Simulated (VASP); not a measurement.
# RbAg4 (Pm-3m) in VASP: a series of runs, part 2 of 2

VASP 6.6.1.

### 5 Relaxation of cell and atoms, PBE

This run uses another cell than the first one, of 25.97 Å³/atom.

Input file INCAR:

```
  ALGO = Normal
  EDIFF = 1E-7
  EDIFFG = -0.08
  ENCUT = 500
  GGA = PE
  GGA_COMPAT = False
  IBRION = 2
  ISIF = 3
  ISMEAR = 0
  LASPH = True
  LCHARG = False
  LREAL = False
  LWAVE = False
  NELM = 120
  NELMIN = 4
  NSW = 36
  PREC = Accurate
  SIGMA = 0.2
```

Input file KPOINTS:

```
k-points
0
Gamma
  3 3 3
```

Input file POSCAR:

```
RbAg4
1.0
    5.0638481700      0.0000000000      0.0000000000
    0.0000000000      5.0638481700      0.0000000000
    0.0000000000      0.0000000000      5.0638481700
Rb Ag
1 4
Direct
    0.5000000000      0.5000000000      0.5000000000
    0.5000000000      0.0000000000      0.0000000000
    0.0000000000      0.5000000000      0.0000000000
    0.0000000000      0.0000000000      0.5000000000
    0.0000000000      0.0000000000      0.0000000000
```

Potentials or basis: VASP PAW PBE potentials, release 64 (Rb_sv, Ag).

Run with:

```sh
> cat potpaw_PBE.64/Rb_sv/POTCAR potpaw_PBE.64/Ag/POTCAR > POTCAR
> mpirun -np 1 vasp_std > vasp.out
```

OUTCAR:

```text
EDIFF = 1E-7
   EDIFFG = -0.08
   ENCUT = 500
   GGA = PE
   IBRION = 2
   ISIF = 3
   ISMEAR = 0
   LASPH = True
   LREAL = False
   NELM = 120
   NELMIN = 4
   NSW = 36
   PREC = Accurate

 ion  position               nearest neighbor table
   1  0.500  0.500  0.500-   2 3.58   3 3.58   4 3.58   2 3.58   3 3.58   2 3.58   4 3.58   2 3.58
                             3 3.58   4 3.58   3 3.58   4 3.58   5 4.39   5 4.39   5 4.39   5 4.39
   2  0.500  0.000  0.000-   5 2.53   5 2.53   4 3.58   1 3.58   1 3.58   4 3.58   1 3.58   3 3.58
                             1 3.58   3 3.58   4 3.58   3 3.58   4 3.58   3 3.58
   3  0.000  0.500  0.000-   5 2.53   5 2.53   4 3.58   1 3.58   1 3.58   4 3.58   2 3.58   4 3.58
                             2 3.58   4 3.58   1 3.58   2 3.58   1 3.58   2 3.58
   4  0.000  0.000  0.500-   5 2.53   5 2.53   3 3.58   1 3.58   2 3.58   3 3.58   2 3.58   1 3.58
                             3 3.58   3 3.58   1 3.58   2 3.58   2 3.58   1 3.58
   5  0.000  0.000  0.000-   2 2.53   3 2.53   4 2.53   4 2.53   3 2.53   2 2.53   1 4.39   1 4.39
                             1 4.39   1 4.39   1 4.39   1 4.39   1 4.39   1 4.39

  LATTYP: Found a simple cubic cell.
 ALAT       =     5.0638481700

  Lattice vectors:

 A1 = (   5.0638481700,   0.0000000000,   0.0000000000)
 A2 = (   0.0000000000,   5.0638481700,   0.0000000000)
[... 220 lines left out ...]
  band No.  band energies     occupation
      1     -24.2476      2.00000
      2      -8.3590      2.00000
      3      -8.3590      2.00000
      4      -8.3590      2.00000
      5      -2.8054      2.00000
      6      -2.8054      2.00000
[... 125 lines left out ...]
     30       5.2839      0.00000
     31       5.3424      0.00000

------------------------ aborting loop because EDIFF is reached ----------------------------------------

  FORCE on cell =-STRESS in cart. coord.  units (eV):
  Direction    XX          YY          ZZ          XY          YZ          ZX
  --------------------------------------------------------------------------------------
  -------------------------------------------------------------------------------------
  Total       -0.0071511     -0.0071511     -0.0071511      0.0000000     -0.0000000     -0.0000000
  in kB       -0.0756679     -0.0756679     -0.0756679      0.0000000     -0.0000000     -0.0000000
  external PRESSURE =      -0.0756679 kB  Pullay stress =       0.0000000 kB

 VOLUME and BASIS-vectors are now :
 -----------------------------------------------------------------------------
  energy-cutoff  :      500.00
  volume of cell :      151.42
      direct lattice vectors                 reciprocal lattice vectors
     5.329949912 -0.000000000 -0.000000000     0.187619024  0.000000000 -0.000000000
    -0.000000000  5.329949912 -0.000000000     0.000000000  0.187619024 -0.000000000
     0.000000000  0.000000000  5.329949912     0.000000000  0.000000000  0.187619024

 POSITION                                       TOTAL-FORCE (eV/Angst)
 -----------------------------------------------------------------------------------
      2.66497      2.66497      2.66497        -0.000000      0.000000      0.000000
      2.66497     -0.00000     -0.00000         0.000000      0.000000      0.000000
     -0.00000      2.66497     -0.00000         0.000000      0.000000      0.000000
      0.00000      0.00000      2.66497         0.000000      0.000000      0.000000
      0.00000      0.00000      0.00000         0.000000      0.000000      0.000000
 -----------------------------------------------------------------------------------
    total drift:                                0.000000      0.000000     -0.000000

  FREE ENERGIE OF THE ION-ELECTRON SYSTEM (eV)
  ---------------------------------------------------
  free  energy   TOTEN  =       -10.3726559368 eV

  energy  without entropy=      -10.3082184327  energy(sigma->0) =      -10.34043718

 reached required accuracy - stopping structural energy minimisation
```

Wall time 52 s (1 thread of Intel Xeon (Emerald Rapids), shared host); peak memory 0.24 GiB.

Results:

```
Free energy                           : -10.3727 eV
Relaxed volume                        : 30.28 Å³/atom
Relaxed cell                          : a = 5.330 Å, b = 5.330 Å, c = 5.330 Å, α = 90.00°, β = 90.00°, γ = 90.00°
Space group after relaxing (to 0.1 Å) : Pm-3m (No. 221)
Energy gained by relaxing             : 77.0 meV/atom
Ionic steps                           : 2
Pressure after relaxing               : 0.0 GPa
Band gap on the k mesh                : zero (an odd number of electrons rules out a gap without spin polarisation)
```

Step by step:
| step | energy change (eV) | largest force (eV/Å) | pressure (GPa) | volume (Å³) |
| --- | --- | --- | --- | --- |
| 1 | 0.0000 | 0.0000 | 6.72 | 129.85 |
| 2 | -0.3849 | 0.0000 | -0.01 | 151.42 |

Final structure:
```xyz
5
Lattice="5.3299 0.0000 0.0000 0.0000 5.3299 0.0000 0.0000 0.0000 5.3299" Properties=species:S:1:pos:R:3 pbc="T T T"
Rb    2.6650    2.6650    2.6650
Ag    2.6650    0.0000    0.0000
Ag    0.0000    2.6650    0.0000
Ag    0.0000    0.0000    2.6650
Ag    0.0000    0.0000    0.0000
```

Caveat: the k points lie up to 0.39 Å⁻¹ apart in the final cell, too coarse for converged energies and pressures of a metal; the volume moved by over 15 % at a fixed basis, so the end points are rough.

### 6 The runs side by side

```csv
task,cell,gap on the mesh (eV),pressure (GPa),relaxed volume (Å³/atom)
relaxation of cell and atoms,"relaxed from a = 5.349 Å, 5 atoms, atomic positions A",none,0.1,41.30
relaxation of cell and atoms,"relaxed from a = 4.949 Å, 5 atoms, atomic positions A",none,-0.1,41.17
single point,"a = 5.915 Å, 5 atoms, atomic positions A",none,0.2,-
relaxation of cell and atoms,"relaxed from a = 5.064 Å, 5 atoms, atomic positions B",none,0.0,30.28
```

Alike in all rows: level PBE; potentials or basis VASP PAW PBE potentials, release 64 (Rb_sv, Ag); no spin polarisation; k mesh 3 × 3 × 3; cutoff (eV) 500; smearing gaussian 0.2 eV.

Caveats: some runs use coarse meshes; the volume moved by over 15 % at a fixed basis, so the end points are rough (at least some runs).

Absolute energies hang on the potentials; compare differences alone.
